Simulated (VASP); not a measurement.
# SiO2 (Fm-3m) in VASP: single point with HSE06

Aim: the single point of SiO2 with HSE06.

All numbers are computed with VASP 6.6.1; they aren't measurements. Logs are shortened: lines on timing, memory, paths and dates and some standing lists are left out, and cuts for length are marked.

**1. The cell of the first run**

The structure is cubic, space group Fm-3m (No. 225). Conventional cell: a = 4.397 Å, b = 4.397 Å, c = 4.397 Å, α = 90.00°, β = 90.00°, γ = 90.00°. Si (site symmetry m-3m) has 8 O at 1.90 Å within 2.5 Å. O (site symmetry -43m) has 4 Si at 1.90 Å and 6 O at 2.20 Å within 2.5 Å.

**2. Single point, HSE06 (strain -2.9%)**

Contents of POSCAR:

```
SiO2
1.0
    0.0000000000      2.1987346242      2.1987346242
    2.1987346242      0.0000000000      2.1987346242
    2.1987346242      2.1987346242      0.0000000000
Si O
1 2
Direct
    0.0000000000      0.0000000000      0.0000000000
    0.2500000000      0.2500000000      0.2500000000
    0.7500000000      0.7500000000      0.7500000000
```

Contents of INCAR.step1:

```
SYSTEM = SiO2
ALGO = Normal
EDIFF = 1E-5
ENCUT = 520
GGA = PE
ISIF = 2
ISMEAR = 0
LASPH = .True.
LCHARG = .False.
LREAL = .False.
LWAVE = .True.
NBANDS = 15
NELM = 80
PREC = Accurate
SIGMA = 0.01
```

Contents of INCAR.step2:

```
SYSTEM = SiO2
ALGO = Normal
EDIFF = 1E-6
ENCUT = 520
GGA = PE
HFSCREEN = 0.2079
ISIF = 2
ISMEAR = 0
ISTART = 1
LASPH = .True.
LCHARG = .False.
LHFCALC = .True.
LREAL = .False.
LWAVE = .False.
NBANDS = 15
NELM = 80
PREC = Accurate
PRECFOCK = Normal
SIGMA = 0.01
```

Contents of KPOINTS:

```
k-points
0
Gamma
  6 6 6
  0 0 0
```

Potentials or basis: VASP PAW PBE potentials, release 64 (Si, O).

The run is started by

```sh
$ cat potpaw_PBE.64/Si/POTCAR potpaw_PBE.64/O/POTCAR > POTCAR
$ cp INCAR.step1 INCAR
$ mpirun -np 1 vasp_std > vasp.out
$ cp INCAR.step2 INCAR
$ mpirun -np 1 vasp_std > vasp.out
```

OUTCAR:

```text
SYSTEM = SiO2
   EDIFF = 1E-6
   ENCUT = 520
   GGA = PE
   HFSCREEN = 0.2079
   ISIF = 2
   ISMEAR = 0
   ISTART = 1
   LASPH = .True.
   LHFCALC = .True.
   LREAL = .False.
   NELM = 80
   PREC = Accurate
   PRECFOCK = Normal

 ion  position               nearest neighbor table
   1  0.000  0.000  0.000-   3 1.90   3 1.90   3 1.90   2 1.90   3 1.90   2 1.90   2 1.90   2 1.90

   2  0.250  0.250  0.250-   1 1.90   1 1.90   1 1.90   1 1.90
   3  0.750  0.750  0.750-   1 1.90   1 1.90   1 1.90   1 1.90

  LATTYP: Found a face centered cubic cell.
 ALAT       =     4.3974692484

  Lattice vectors:

 A1 = (   0.0000000000,   2.1987346242,   2.1987346242)
 A2 = (   2.1987346242,   0.0000000000,   2.1987346242)
 A3 = (   2.1987346242,   2.1987346242,   0.0000000000)

Analysis of symmetry for initial positions (statically):
=====================================================================
 Subroutine PRICEL returns:
 Original cell was already a primitive cell.

 Routine SETGRP: Setting up the symmetry group for a
 face centered cubic supercell.

 Subroutine GETGRP returns: Found 48 space group operations
 (whereof 48 operations were pure point group operations)
 out of a pool of 48 trial point group operations.

The static configuration has the point symmetry O_h .

Analysis of symmetry for dynamics (positions and initial velocities):
=====================================================================
 Subroutine PRICEL returns:
 Original cell was already a primitive cell.

 Routine SETGRP: Setting up the symmetry group for a
 face centered cubic supercell.

 Subroutine GETGRP returns: Found 48 space group operations
 (whereof 48 operations were pure point group operations)
 out of a pool of 48 trial point group operations.

The dynamic configuration has the point symmetry O_h .

 Subroutine INISYM returns: Found 48 space group operations
 (whereof 48 operations are pure point group operations),
 and found     1 'primitive' translations

----------------------------------------------------------------------------------------

                                     Primitive cell

  volume of cell :      21.2593

  direct lattice vectors                    reciprocal lattice vectors
     0.000000000  2.198734624  2.198734624    -0.227403523  0.227403523  0.227403523
     2.198734624  0.000000000  2.198734624     0.227403523 -0.227403523  0.227403523
     2.198734624  2.198734624  0.000000000     0.227403523  0.227403523 -0.227403523

  length of vectors
     3.109480326  3.109480326  3.109480326     0.393874456  0.393874456  0.393874456

[... 95 lines left out ...]
  Fermi-wavevector in a.u.,A,eV,Ry     =   1.489128  2.814044 30.170947  2.217502
  Thomas-Fermi vector in A             =   2.602076
   LORBIT       =      0    0 simple, 1 ext, 2 COOP (PROOUT), +10 PAW based schemes
   GGA     = PE    functional components
   LHFCALC =     T    Hartree Fock is set to
   PRECFOCK=normal    Normal, Fast or Accurate (Low or Medium for compatibility)
   ENCUT4O =  -1.0   cutoff for four orbital integrals eV
   NKREDX  =     1    reduce k-point grid by
   NKREDY  =     1    reduce k-point grid by
   NKREDZ  =     1    reduce k-point grid by
   AEXX    =    0.2500 exact exchange contribution
   HFSCREEN=    0.2079 screening length (either q_TF or 0.3 A-1)
   HFSCREENC=   0.2079 screening length for correlation (either q_TF or 0.3 A-1)
   ENCUTFOCK=  -1.0 apply spherical cutoff to Coloumb kernel
   IVDW    =     0    specifies the selected vdW correction
   LEPSILON=     F    determine dielectric tensor
   LRPA    =     F    only Hartree local field effects (RPA)
 non-spin polarized calculation
 Gauss-broadening in eV      SIGMA  =   0.01
  energy-cutoff  :      520.00
  volume of cell :       21.26
 maximum number of plane-waves:       588
  NGX = 18; NGY = 18; NGZ = 18

 number of electron      15.9999992 magnetization

 Free energy of the ion-electron system (eV)
  ---------------------------------------------------
  ext. energy  EPLUGINS =         0.00000000
  ---------------------------------------------------
  free energy    TOTEN  =       -24.87802647 eV

  energy without entropy =      -24.87802647  energy(sigma->0) =      -24.87802647

 E-fermi :  10.1988     XC(G=0): -10.5037

 val. band max:       10.0304384032   @ k =   0.5000   0.5000   0.0000
 cond. band min:      13.7130691795   @ k =   0.5000   0.5000   0.0000
 fundamental gap:      3.6826307763
 Fermi energy:        10.1988254002

 k-point     1 :       0.0000    0.0000    0.0000
  band No.  band energies     occupation
      1     -16.0793      2.00000
      2      -7.7359      2.00000
      3       3.0537      2.00000
      4       3.0537      2.00000
      5       3.0537      2.00000
      6       7.3461      2.00000
      7       7.3462      2.00000
      8       7.3462      2.00000
      9      15.1956      0.00000
     10      17.9032      0.00000
     11      17.9032      0.00000
     12      17.9032      0.00000
     13      24.4051      0.00000
     14      24.4051      0.00000
[... 257 lines left out ...]
      2     -10.9743      2.00000
      3      -2.6791      2.00000
      4      -0.5077      2.00000
      5       2.3263      2.00000
      6       6.3483      2.00000
      7       9.0195      2.00000
      8       9.7787      2.00000
      9      15.9359      0.00000
     10      21.4961      0.00000
     11      22.8428      0.00000
     12      25.1789      0.00000
     13      26.3121      0.00000
     14      29.2195      0.00000
     15      31.8735      0.00000

------------------------ aborting loop because EDIFF is reached ----------------------------------------

  FORCE on cell =-STRESS in cart. coord.  units (eV):
  Direction    XX          YY          ZZ          XY          YZ          ZX
  --------------------------------------------------------------------------------------
  -------------------------------------------------------------------------------------
  Total        3.7816603      3.7816603      3.7816603      0.0000000      0.0000000     -0.0000000
  in kB      284.9998689    284.9998689    284.9998689      0.0000000      0.0000000     -0.0000000
  external PRESSURE =     284.9998689 kB  Pullay stress =       0.0000000 kB

 VOLUME and BASIS-vectors are now :
 -----------------------------------------------------------------------------
  energy-cutoff  :      520.00
  volume of cell :       21.26
      direct lattice vectors                 reciprocal lattice vectors
     0.000000000  2.198734624  2.198734624    -0.227403523  0.227403523  0.227403523
     2.198734624  0.000000000  2.198734624     0.227403523 -0.227403523  0.227403523
     2.198734624  2.198734624  0.000000000     0.227403523  0.227403523 -0.227403523

 POSITION                                       TOTAL-FORCE (eV/Angst)
 -----------------------------------------------------------------------------------
      0.00000      0.00000      0.00000        -0.000000      0.000000      0.000000
      1.09937      1.09937      1.09937        -0.000000      0.000000      0.000000
      3.29810      3.29810      3.29810         0.000000     -0.000000     -0.000000
 -----------------------------------------------------------------------------------
    total drift:                               -0.000000     -0.000000     -0.000000

  FREE ENERGIE OF THE ION-ELECTRON SYSTEM (eV)
  ---------------------------------------------------
  free  energy   TOTEN  =       -24.8780264657 eV

  energy  without entropy=      -24.8780264657  energy(sigma->0) =      -24.87802647
```

OSZICAR.step1:

```text
N       E                     dE             d eps       ncg     rms          rms(c)
DAV:   1     0.525648616886E+02    0.52565E+02   -0.88775E+03   504   0.101E+03
DAV:   2    -0.202862128460E+02   -0.72851E+02   -0.64932E+02   599   0.222E+02
DAV:   3    -0.224541150234E+02   -0.21679E+01   -0.21592E+01   599   0.363E+01
DAV:   4    -0.224608729177E+02   -0.67579E-02   -0.67576E-02   571   0.244E+00
DAV:   5    -0.224609039662E+02   -0.31048E-04   -0.31047E-04   620   0.155E-01    0.119E+01
DAV:   6    -0.195939566643E+02    0.28669E+01   -0.53219E+00   494   0.218E+01    0.467E+00
DAV:   7    -0.195840670256E+02    0.98896E-02   -0.31260E-01   599   0.472E+00    0.182E+00
DAV:   8    -0.195831326909E+02    0.93433E-03   -0.12123E-02   501   0.124E+00    0.548E-01
DAV:   9    -0.195847678899E+02   -0.16352E-02   -0.29515E-03   550   0.536E-01    0.170E-01
DAV:  10    -0.195850136139E+02   -0.24572E-03   -0.43636E-04   515   0.162E-01    0.300E-02
DAV:  11    -0.195850030738E+02    0.10540E-04   -0.26004E-05   599   0.454E-02    0.543E-03
DAV:  12    -0.195850047721E+02   -0.16983E-05   -0.29521E-06   366   0.143E-02
   1 F= -.19585005E+02 E0= -.19585005E+02  d E =-.333907E-70
```

Wall time 9.9 min (1 thread of Intel Xeon Platinum 8488C (Sapphire Rapids), shared host); peak memory 0.24 GiB.

What came out:

| Item | Value |
| --- | --- |
| Free energy | -24.8780 eV |
| Pressure | 28.5 GPa |
| Band gap on the k mesh | 3.68 eV |

Caveat: the cell differs from its parent crystal (strain -2.9%); the cell stands under pressure; the structure was generated, so it needn't be the stable form of SiO2; the PAW data sets were made with another functional, which shifts forces and pressure a little.
